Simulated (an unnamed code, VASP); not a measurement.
# C: VASP beside the unnamed code

```
CELL_PARAMETERS angstrom
2.48962 0.00000 0.00000
-1.24481 2.15608 0.00000
0.00000 0.00000 8.21427
ATOMIC_POSITIONS crystal
C 0.00000 0.00000 0.08709
C 0.00000 0.00000 0.58709
C 0.00000 0.00000 0.41291
C 0.00000 0.00000 0.91291
C 0.33333 0.66667 0.16009
C 0.66667 0.33333 0.66009
C 0.33333 0.66667 0.33991
C 0.66667 0.33333 0.83991
```

Change from the starting cell: mode 21 frozen in at -0.048 Å, strain +e along z and -e/2 along x and y +0.0000.

Alike in both runs: task single point; functional LDA; k mesh 12 × 12 × 4; occupations gaussian, width 0.05 eV; no spin polarisation.

|  | VASP | unnamed code |
| --- | --- | --- |
| version | VASP 6.6.1 | unnamed code |
| potentials or method | VASP PAW LDA potentials, release 64 (C), cutoff 520 eV | scalar-relativistic, plane waves, PAW |
| valence electrons in the cell | 32 | 32 |

The unnamed code gave:

```
gap on the k mesh at the Fermi level (eV)                     : 3.41
least direct gap on the mesh (eV)                             : 3.86
pressure (GPa)                                                : 2.5
traceless stress, the component that is largest in VASP (GPa) : 7.87
rms of the force components (eV/Å)                            : 2.195
```

Question: Which values does VASP return?

Answer: gap on the k mesh at the Fermi level (eV): 3.40; least direct gap on the mesh (eV): 3.86; pressure (GPa): 4.1; traceless stress, the component that is largest in VASP (GPa): 8.27; rms of the force components (eV/Å): 2.204.

LDA's correlation is that of Perdew and Zunger in VASP and of Perdew and Wang (1992) in the unnamed code. Atom by atom the forces differ by 0.009 eV/Å (rms over components).

How long it took:

- unnamed code: 4.6 s of wall time on 2 threads of an Arm Neoverse N1, started by `dft run input.yaml --threads 2 --pin off --max-ram 4096MiB --backend cpu --events-out ev --progress --plain --runs-dir out`.

Each run was timed once on a shared host, so it is rough. A run may also have computed things that aren't shown. The unnamed code was a development build. These times show the scale of the cost.
